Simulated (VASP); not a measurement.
# Te2Mo (P6_3/mmc) in VASP: a series of runs, part 2 of 2

VASP 6.6.1. The steps go on from the part before.

## Step 4: Single point, PBE (z stretched by +3 %, then relaxed in part)

Contents of INCAR:

```
PREC     = Accurate       # precision mode
ENCUT    = 520            # plane-wave cutoff, eV
EDIFF    = 1E-6           # SCF threshold, eV
ISMEAR   = -1             # smearing method
SIGMA    = 0.02           # smearing width, eV
LREAL    = F              # projectors in reciprocal space
LASPH    = T              # aspherical terms in the spheres
NELM     = 100            # most SCF steps
ALGO     = Normal         # electronic algorithm
ISIF     = 2              # what is computed and relaxed
LWAVE    = F              # write WAVECAR
LCHARG   = T              # write CHGCAR
GGA      = PE             # functional
LELF     = T              # ELF
LVHAR    = T            
NBANDS   = 35             # bands
```

Contents of KPOINTS:

```
regular mesh
0
Gamma
  14 14 3
```

Contents of POSCAR:

```
Te2Mo
1.0
    3.5182000000      0.0000000000      0.0000000000
   -1.7591000000      3.0468505756      0.0000000000
    0.0000000000      0.0000000000     14.3928080000
Te Mo
4 2
Direct
    0.3333333333      0.6666666667      0.6236188667
    0.6666666667      0.3333333333      0.1236188667
    0.3333333333      0.6666666667      0.8763811333
    0.6666666667      0.3333333333      0.3763811333
    0.3333333333      0.6666666667      0.2500000000
    0.6666666667      0.3333333333      0.7500000000
```

Potentials or basis: VASP PAW PBE potentials, release 64 (Te, Mo_sv).

Started as:

```console
$ cat potpaw_PBE.64/Te/POTCAR potpaw_PBE.64/Mo_sv/POTCAR > POTCAR
$ mpirun -np 1 vasp_std > vasp.out
```

OUTCAR:

```text
PREC = Accurate
   ENCUT = 520
   EDIFF = 1E-6
   ISMEAR = -1
   LREAL = F
   LASPH = T
   NELM = 100
   ISIF = 2
   GGA = PE

 ion  position               nearest neighbor table
   1  0.333  0.667  0.624-   6 2.73   6 2.73   6 2.73   3 3.64
   2  0.667  0.333  0.124-   5 2.73   5 2.73   5 2.73   4 3.64
   3  0.333  0.667  0.876-   6 2.73   6 2.73   6 2.73   1 3.64
   4  0.667  0.333  0.376-   5 2.73   5 2.73   5 2.73   2 3.64
   5  0.333  0.667  0.250-   2 2.73   4 2.73   2 2.73   4 2.73   2 2.73   4 2.73
   6  0.667  0.333  0.750-   1 2.73   3 2.73   1 2.73   3 2.73   1 2.73   3 2.73

  LATTYP: Found a hexagonal cell.
 ALAT       =     3.5182000000
 C/A-ratio  =     4.0909578762

  Lattice vectors:

 A1 = (   3.5182000000,   0.0000000000,   0.0000000000)
 A2 = (  -1.7591000000,   3.0468505756,   0.0000000000)
 A3 = (   0.0000000000,   0.0000000000,  14.3928080000)

Analysis of symmetry for initial positions (statically):
=====================================================================
 Subroutine PRICEL returns:
 Original cell was already a primitive cell.

 Routine SETGRP: Setting up the symmetry group for a
 hexagonal supercell.

 Subroutine GETGRP returns: Found 24 space group operations
 (whereof 12 operations were pure point group operations)
 out of a pool of 24 trial point group operations.

The static configuration has the point symmetry D_3d.
 The point group associated with its full space group is D_6h.

Analysis of symmetry for dynamics (positions and initial velocities):
=====================================================================
 Subroutine PRICEL returns:
 Original cell was already a primitive cell.

 Routine SETGRP: Setting up the symmetry group for a
 hexagonal supercell.

 Subroutine GETGRP returns: Found 24 space group operations
 (whereof 12 operations were pure point group operations)
[... 124 lines left out ...]
   EMIN   =  10.00;   EMAX   =-10.00  energy-range for DOS
   EFERMI =   0.00;   METHOD = LEGACY
   ISMEAR =    -1;   SIGMA  =   0.02  broadening in eV -4-tet -1-fermi 0-gaus
   EFERMI_NEDOS =   21; number of points for ismear=-14 and -15
   IALGO  =     38    algorithm
   IMIX   =      4    mixing-type and parameters
     AMIX     =   0.40;   BMIX     =  1.00
     AMIX_MAG =   1.60;   BMIX_MAG =  1.00
  volume/ion in A,a.u.               =      25.71       173.53
  Fermi-wavevector in a.u.,A,eV,Ry     =   1.139297  2.152959 17.660324  1.297997
  Thomas-Fermi vector in A             =   2.276000
   LORBIT       =      0    0 simple, 1 ext, 2 COOP (PROOUT), +10 PAW based schemes
   GGA     = PE    functional components
   LHFCALC =     F    Hartree Fock is set to
   AEXX    =    0.0000 exact exchange contribution
   IVDW    =     0    specifies the selected vdW correction
   LEPSILON=     F    determine dielectric tensor
   LRPA    =     F    only Hartree local field effects (RPA)
 non-spin polarized calculation
  energy-cutoff  :      520.00
  volume of cell :      154.28
 maximum number of plane-waves:      4206
 NGX is ok and might be reduce to    28

 number of electron      52.0000004 magnetization

 Free energy of the ion-electron system (eV)
  ---------------------------------------------------
  ext. energy  EPLUGINS =         0.00000000
  ---------------------------------------------------
  free energy    TOTEN  =       -36.03495255 eV

  energy without entropy =      -36.03495255  energy(sigma->0) =      -36.03495255

 E-fermi :   8.0891     XC(G=0): -10.2656

 val. band max:        7.6678065347   @ k =   0.3571   0.2857   0.0000
 cond. band min:       8.5338113593   @ k =   0.2143   0.2143   0.0000
 fundamental gap:      0.8660048246
 Fermi energy:         8.0891431075

 k-point     1 :       0.0000    0.0000    0.0000
  band No.  band energies     occupation
      1     -53.0466      2.00000
      2     -53.0466      2.00000
      3     -27.2128      2.00000
      4     -27.2128      2.00000
      5     -27.0816      2.00000
      6     -27.0816      2.00000
[... 901 lines left out ...]
     34      11.7813      0.00000
     35      12.1394      0.00000

 [... further k-points ...]
[... 5 lines left out ...]
  --------------------------------------------------------------------------------------
  -------------------------------------------------------------------------------------
  Total        1.7590981      1.7590981      1.0118886      0.0000000      0.0000000      0.0000000
  in kB       18.2676816     18.2676816     10.5081457      0.0000000      0.0000000      0.0000000
  external PRESSURE =      15.6811696 kB  Pullay stress =       0.0000000 kB

 VOLUME and BASIS-vectors are now :
 -----------------------------------------------------------------------------
  energy-cutoff  :      520.00
  volume of cell :      154.28
      direct lattice vectors                 reciprocal lattice vectors
     3.518200000  0.000000000  0.000000000     0.284236257  0.164103880  0.000000000
    -1.759100000  3.046850576  0.000000000     0.000000000  0.328207759  0.000000000
     0.000000000  0.000000000 14.392808000     0.000000000  0.000000000  0.069479145

 POSITION                                       TOTAL-FORCE (eV/Angst)
 -----------------------------------------------------------------------------------
     -0.00000      2.03123      8.97563        -0.000000     -0.000000     -0.016647
      1.75910      1.01562      1.77922         0.000000      0.000000     -0.016647
     -0.00000      2.03123     12.61359         0.000000     -0.000000      0.016647
      1.75910      1.01562      5.41718         0.000000      0.000000      0.016647
     -0.00000      2.03123      3.59820        -0.000000     -0.000000      0.000000
      1.75910      1.01562     10.79461         0.000000      0.000000      0.000000
 -----------------------------------------------------------------------------------
    total drift:                               -0.000000      0.000000     -0.000000

  FREE ENERGIE OF THE ION-ELECTRON SYSTEM (eV)
  ---------------------------------------------------
  free  energy   TOTEN  =       -36.0349525546 eV

  energy  without entropy=      -36.0349525546  energy(sigma->0) =      -36.03495255
```

stdout:

```text
POSCAR found type information on POSCAR TeMo
 POSCAR found :  2 types and       6 ions
 scaLAPACK will be used
 LDA part: xc-table for (Slater+PW92), standard interpolation
 POSCAR, INCAR and KPOINTS ok, starting setup
 FFT: planning ... GRIDC
 FFT: planning ... GRID_SOFT
 FFT: planning ... GRID
 WAVECAR not read
 entering main loop
```

Run time: 2.9 min. Hardware: 1 thread of AMD EPYC 9R45 (Zen 5), shared host; peak memory 0.37 GiB.

What came out:

```
Free energy            : -36.0350 eV
Pressure               : 1.6 GPa
Largest force          : 0.017 eV/Å
Band gap on the k mesh : 0.87 eV (least direct gap 1.13 eV)
```

Forces in eV/Å, atoms in the order of the input:
```
Te   0.000  0.000 -0.017
Te   0.000  0.000 -0.017
Te   0.000  0.000  0.017
Te   0.000  0.000  0.017
Mo   0.000  0.000  0.000
Mo   0.000  0.000  0.000
```

Stress tensor (GPa, compression positive):
```
1.83 0.00 0.00
0.00 1.83 0.00
0.00 0.00 1.05
```

Levels at points of the mesh, in eV from the valence-band top:
```
           k point  band 22  band 23  band 24  band 25  band 26  band 27  band 28  band 29  band 30  band 31
(0.00, 0.00, 0.00)    -0.89    -0.87    -0.87    -0.53    -0.03     3.04     3.04     3.13     3.13     3.26
(0.50, 0.00, 0.00)    -1.73    -0.86    -0.84    -0.41    -0.20     1.40     1.44     1.58     1.88     2.71
```

Caveat: the cell differs from its parent crystal (z stretched by +3 %, then relaxed in part); spin-orbit coupling is left out, which moves the levels of the heavy elements; this functional lacks dispersion, which binds layers or chains, so the pressure and a relaxed spacing across them are unreliable. A k mesh can miss the band edges.

## Step 5: The runs side by side

| cell | gap on the mesh (eV) | pressure (GPa) | largest force (eV/Å) |
| --- | --- | --- | --- |
| a = 3.542, b = 3.542, c = 14.066 Å, angles 90.0, 90.0, 120.0°, 6 atoms, atomic positions A | 0.75 | 1.3 | 0.01 |
| a = 3.518, b = 3.518, c = 14.253 Å, angles 90.0, 90.0, 120.0°, 6 atoms, atomic positions B | 0.84 | 1.7 | 0.01 |
| a = 3.518, b = 3.518, c = 14.393 Å, angles 90.0, 90.0, 120.0°, 6 atoms, atomic positions C | 0.87 | 1.6 | 0.02 |

Alike in all rows: task single point; level PBE; potentials or basis VASP PAW PBE potentials, release 64 (Te, Mo_sv); no spin polarisation; k mesh 14 × 14 × 3; cutoff (eV) 520; smearing fermi-dirac 0.02 eV.

Caveats: spin-orbit coupling is left out, which moves the levels of the heavy elements; this functional lacks dispersion, which binds layers or chains, so the pressure and a relaxed spacing across them are unreliable.

Absolute energies hang on the potentials; compare differences alone.
